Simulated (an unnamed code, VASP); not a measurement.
**NbAs2: VASP beside the unnamed code**

INCAR

```
SYSTEM = NbAs2
  PREC = Accurate
  ENCUT = 500
  EDIFF = 1E-6
  ISMEAR = 0
  SIGMA = 0.1
  LREAL = .False.
  LASPH = .True.
  NELM = 120
  ALGO = Normal
  ISIF = 2
  LWAVE = .False.
  LCHARG = .False.
  NBANDS = 32
  GGA_COMPAT = .False.
```

The input KPOINTS:

```
Automatic mesh
0
Gamma
  6 6 4
  0 0 0
```

The input POSCAR:

```
NbAs2
1.0
    4.6840000000     -1.6980000000      0.0000000000
    4.6840000000      1.6980000000      0.0000000000
   -3.8309299028      0.0000000000      6.7932596800
Nb As
2 4
Direct
    0.1574000000      0.1574000000      0.1965000000
    0.8426000000      0.8426000000      0.8035000000
    0.4059000000      0.4059000000      0.1084000000
    0.5941000000      0.5941000000      0.8916000000
    0.8600000000      0.8600000000      0.4720000000
    0.1400000000      0.1400000000      0.5280000000
```

Input for the unnamed code:

```yaml
crystal:
  lattice:
    - [4.684, -1.698, 0.0]
    - [4.684, 1.698, 0.0]
    - [-3.8309299028, 0.0, 6.79325968]
  atoms:
    - { symbol: Nb, position: [0.1574, 0.1574, 0.1965] }
    - { symbol: Nb, position: [0.8426, 0.8426, 0.8035] }
    - { symbol: As, position: [0.4059, 0.4059, 0.1084] }
    - { symbol: As, position: [0.5941, 0.5941, 0.8916] }
    - { symbol: As, position: [0.86, 0.86, 0.472] }
    - { symbol: As, position: [0.14, 0.14, 0.528] }
basis:
  ecutwfc: 420
kpoints:
  mp_grid: { grid: [6, 6, 4] }
hamiltonian:
  xc: lda
  pseudopotentials: { kind: paw }
scf:
  occupations: { method: gaussian, width: 0.1 }
output:
  forces: true
  stress: true
  eigenvalues: true
```

Alike in both runs: task single point; functional LDA; k mesh 6 × 6 × 4; occupations gaussian, width 0.1 eV; no spin polarisation.

|  | VASP | unnamed code |
| --- | --- | --- |
| version | VASP 6.6.1 | unnamed code |
| potentials or method | VASP PAW LDA potentials, release 64 (Nb_sv, As) | scalar-relativistic, plane waves, PAW |
| plane-wave cutoff (eV) | 500 | 420 |
| valence electrons in the cell | 46 | 86 |

```tsv
	VASP	unnamed code	unnamed code less VASP
gap on the k mesh at the Fermi level (eV)	none	none	-
pressure (GPa)	-4.8	-5.0	-0.25
traceless stress, the component that is largest in VASP (GPa)	0.40	0.29	-0.104
rms of the force components (eV/Å)	0.106	0.103	-0.0032
```

LDA's correlation is that of Perdew and Zunger in VASP and of Perdew and Wang (1992) in the unnamed code. Atom by atom the forces differ by 0.010 eV/Å (rms over components). A gap of «none» marks a metal or a gap that the smearing closes. VASP's potentials hold 46 valence electrons a cell and the unnamed code's 86, so a difference there can come from the potentials and not from the codes.

How long it took:

- unnamed code: 7 s of wall time on 2 threads of an Arm Neoverse V1, started by `dft run input.yaml --threads 2 --pin off --max-ram 5120MiB --backend cpu --events-out ev --progress --plain --runs-dir out`.

Each time is that of a single run on a host shared with other jobs, which can slow it. A time includes anything else that the run computed. The unnamed code was a development build. These times show the scale of the cost.
